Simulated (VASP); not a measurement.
Write the native input for VASP 6.6.1 that does the following.

```
Task                   : single point
Functional             : PBE
Dispersion             : D3(BJ)
Potentials or basis    : VASP PAW PBE potentials, release 64 (Zn, O)
Cutoff                 : 520 eV
k mesh                 : 9 × 9 × 1
Occupations            : gaussian, width 0.05 eV
Spin                   : no spin polarisation
Dipole correction      : yes
Further INCAR settings : ALGO = Normal; EDIFF = 1e-06; NBANDS = 26; NELMDL = -8
```

The structure of ZnO lies in POSCAR:

```
ZnO
1.0
    3.2718507611      0.0000000000      0.0000000000
   -1.6359253806      2.8335058765      0.0000000000
    0.0000000000      0.0000000000     17.5000000000
Zn O
2 2
Direct
    0.3333333333      0.6666666667      0.2571428571
    1.0000000000      0.0000000000      0.5600000000
    0.6666666667      0.3333333333      0.2571428571
    1.3333333333     -0.3333333333      0.5600000000
```

The input as run:

INCAR

```
SYSTEM = ZnO
ALGO = Normal ; DIPOL = 0.5 0.5 0.409
EDIFF = 1E-6 ; ENCUT = 520
GGA = PE ; GGA_COMPAT = .False.
IDIPOL = 3 ; ISIF = 2
ISMEAR = 0 ; IVDW = 12
LASPH = .True. ; LCHARG = .False.
LDIPOL = .True. ; LREAL = .False.
LWAVE = .False. ; NBANDS = 26
NELM = 120 ; NELMDL = -8
PREC = Accurate ; SIGMA = 0.05
```

KPOINTS

```
k-points
0
Gamma
  9 9 1
  0 0 0
```

Potentials or basis: VASP PAW PBE potentials, release 64 (Zn, O).

Command:

```console
$ cat potpaw_PBE.64/Zn/POTCAR potpaw_PBE.64/O/POTCAR > POTCAR
$ mpirun -np 1 vasp_std > vasp.out
```

Results of the run:

* Largest force: 0.027 eV/Å
* Band gap on the k mesh: 1.49 eV, direct
* Dispersion energy per atom: -0.091 eV

Wall time 100 s on 1 thread of Intel(R) Xeon(R) Platinum 8259CL CPU @ 2.50GHz (Skylake/Cascade Lake), with other jobs on the host, peak memory 0.28 GiB.
